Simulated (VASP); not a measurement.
Set up this calculation in VASP 6.6.1, as the native input.

```
Task                   : single point
Functional             : PBEsol
Dispersion             : D3(BJ)
Potentials or basis    : VASP PAW PBE potentials, release 64 (C)
Cutoff                 : 600 eV
k mesh                 : 18 × 12 × 10
Occupations            : gaussian, width 0.15 eV
Spin                   : no spin polarisation
Dipole correction      : no
Further INCAR settings : ALGO = Normal; EDIFF = 1e-06; NBANDS = 16
```

The structure of C lies in POSCAR:

```
C
1.0
   -2.4576582504      0.0000000000      0.0000000000
    0.0000000000      0.0000000000     -3.5294825081
    0.0000000000     -4.2567889574      0.0000000000
C
4
Direct
    0.5000000000      0.0000000000      0.1878093639
    0.0000000000      0.0000000000      0.6596191010
    0.0000000000      0.0000000000      0.3121906361
    0.5000000000      0.0000000000      0.8403808990
```

This cell differs from its parent crystal: atoms displaced along several vibrational modes.

One way to write it, as run:

INCAR

```
PREC = Accurate
ENCUT = 600
EDIFF = 1E-6
ISMEAR = 0
SIGMA = 0.15
LREAL = False
LASPH = True
NELM = 120
ALGO = Normal
ISIF = 2
LWAVE = False
LCHARG = False
GGA = PS
IVDW = 12
NBANDS = 16
GGA_COMPAT = False
```

KPOINTS

```
regular mesh
0
Gamma
  18 12 10
```

Potentials or basis: VASP PAW PBE potentials, release 64 (C).

Command:

```console
$ cat potpaw_PBE.64/C/POTCAR > POTCAR
$ mpirun -np 1 vasp_std > vasp.out
```

Results of the run:

```json
{
  "Pressure": "4.1 GPa",
  "Largest force": "7.829 eV/Å",
  "Band gap on the k mesh": "zero (bands 8 and 9 overlap by 0.32 eV)",
  "Dispersion energy per atom": "-0.103 eV"
}
```

Caveat: the cell differs from its parent crystal (atoms displaced along several vibrational modes); the stress differs along the axes, from -5 to 17 GPa; the PAW data sets were made with another functional, which shifts forces and pressure a little.

It took 5.2 min on 1 thread of AMD EPYC 9755 128-Core Processor, on a shared host, peak memory 0.3 GiB.
